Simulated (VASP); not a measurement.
A run of VASP 6.6.1 is set up as follows.

Contents of INCAR:

```
PREC = Accurate ; ENCUT = 500
EDIFF = 1E-6 ; ISMEAR = 0
SIGMA = 0.15 ; LREAL = False
LASPH = True ; NELM = 120
ALGO = Normal ; ISIF = 2
LWAVE = False ; LCHARG = True
GGA = PE ; LELF = True
LVHAR = True ; NBANDS = 25
GGA_COMPAT = False
```

KPOINTS

```
regular mesh
0
Gamma
  8 8 8
```

File POSCAR:

```
TeAs2
1.0
   -3.5622007350      3.5622007350      2.9104224472
    3.5622007350     -3.5622007350      2.9104224472
    3.5622007350      3.5622007350     -2.9104224472
Te As
2 4
Direct
    0.7500000000      0.2500000000      0.5000000000
    0.0000000000      0.0000000000      0.0000000000
    0.3750000000      0.6250000000      0.2500000000
    0.3750000000      0.1250000000      0.7500000000
    0.3750000000      0.6250000000      0.7500000000
    0.8750000000      0.6250000000      0.2500000000
```

Potentials or basis: VASP PAW PBE potentials, release 64 (Te, As).

Launch:

```console
$ cat potpaw_PBE.64/Te/POTCAR potpaw_PBE.64/As/POTCAR > POTCAR
$ mpirun -np 1 vasp_std > vasp.out
```

Q: What does it give for the pressure?

A: 0.0 GPa.

Q: Estimate the band gap on the k mesh.

A: Zero (bands 16 and 17 overlap by 0.55 eV).

Caveat: spin-orbit coupling is left out, which moves the levels of the heavy elements.

Time and hardware: the PBE single point behind this (6 atoms in its input) took 2.4 min of wall time on one MPI rank of Intel Xeon 8481C. The host was shared with other jobs, which can slow a run.
